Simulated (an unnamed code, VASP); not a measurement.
**Two plane-wave programs on SiS2**

```
CELL_PARAMETERS angstrom
-2.71000 2.71000 4.35900
2.71000 -2.71000 4.35900
2.71000 2.71000 -4.35900
ATOMIC_POSITIONS crystal
Si 0.00000 0.00000 0.00000
Si 0.75000 0.25000 0.50000
S 0.37500 0.35497 0.47997
S 0.64503 0.12500 0.02003
S 0.87500 0.89503 0.52003
S 0.10497 0.62500 0.97997
```

Alike in both runs: functional PBEsol; k mesh 6 × 6 × 6; occupations gaussian, width 0.02 eV; no spin polarisation.

The unnamed code relaxed the structure, and its values are those at the end. VASP's run is a single point on that final structure, the one shown.

```csv
,VASP,unnamed code
version,VASP 6.6.1,unnamed code
potentials or method,"VASP PAW PBE potentials, release 64 (Si, S), cutoff 500 eV","scalar-relativistic, plane waves, PAW"
valence electrons in the cell,32,32
```

The unnamed code gave:

| Property | Result |
| --- | --- |
| gap on the k mesh at the Fermi level (eV) | 2.78 |
| least direct gap on the mesh (eV) | 2.90 |
| pressure (GPa) | 0.3 |
| rms of the force components (eV/Å) | 0.000 |

Estimate VASP's values.

gap on the k mesh at the Fermi level (eV): 2.81; least direct gap on the mesh (eV): 2.91; pressure (GPa): 0.2; rms of the force components (eV/Å): 0.005.

VASP's potentials were made for PBE, not for PBEsol. The unnamed code's warnings: stress scf threshold loose.

Run times:

- unnamed code: 23 s of wall time on 1 thread of an Arm Neoverse V2, started by `dft run input.yaml --threads 1 --pin off --max-ram 2560MiB --backend cpu --events-out ev --progress --plain --runs-dir out`.

Each time is that of a single run on a host shared with other jobs, which can slow it. The unnamed code's time covers its whole relaxation, of 3 steps. The unnamed code was a development build. These times show the scale of the cost.
